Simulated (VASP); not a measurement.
# V4O: single point with PBE

V4O, a slab with vacuum:

```
V O
1.0
     2.99718    0.00000    0.00000
     0.00000    2.99718    0.00000
     0.00000    0.00000   21.33338
V O
4 1
Direct
  0.50000 0.50000 0.18750
  0.00000 0.00000 0.25775
  0.50000 0.50000 0.32672
  0.00000 0.00000 0.39063
  0.50000 0.50000 0.50078
```

```
Program             : VASP 6.6.1
Task                : single point
Functional          : PBE
Potentials or basis : VASP PAW PBE potentials, release 64 (V_sv, O)
Cutoff              : 520 eV
k mesh              : 9 × 9 × 1
Occupations         : gaussian, width 0.1 eV
Spin                : no spin polarisation
```

The largest force is 2.822 eV/Å and the band gap on the k mesh is zero (band 29 reaches -1.22 eV, above the bottom of band 30 at -1.47 eV).

Forces in eV/Å, atoms in the order of the input:
```
V    0.000  0.000  0.606
V    0.000  0.000 -0.597
V    0.000  0.000 -0.487
V    0.000  0.000  2.822
O    0.000  0.000 -2.343
```

Levels at points of the mesh, in eV from the Fermi level:
```csv
k point,band 25,band 26,band 27,band 28,band 29,band 30,band 31,band 32,band 33,band 34
"(0.00, 0.00, 0.00)",-0.07,0.02,0.11,0.11,0.14,0.14,0.20,0.39,0.39,0.92
```

Run time: 100 s on 1 thread of Intel(R) Xeon(R) 6975P-C (Granite Rapids), on a shared host, peak memory 0.32 GiB.

Caveat: the run has no spin polarisation. With open d or f shells a metallic result of PBE can be an artefact of self-interaction; +U or a hybrid may open a gap.
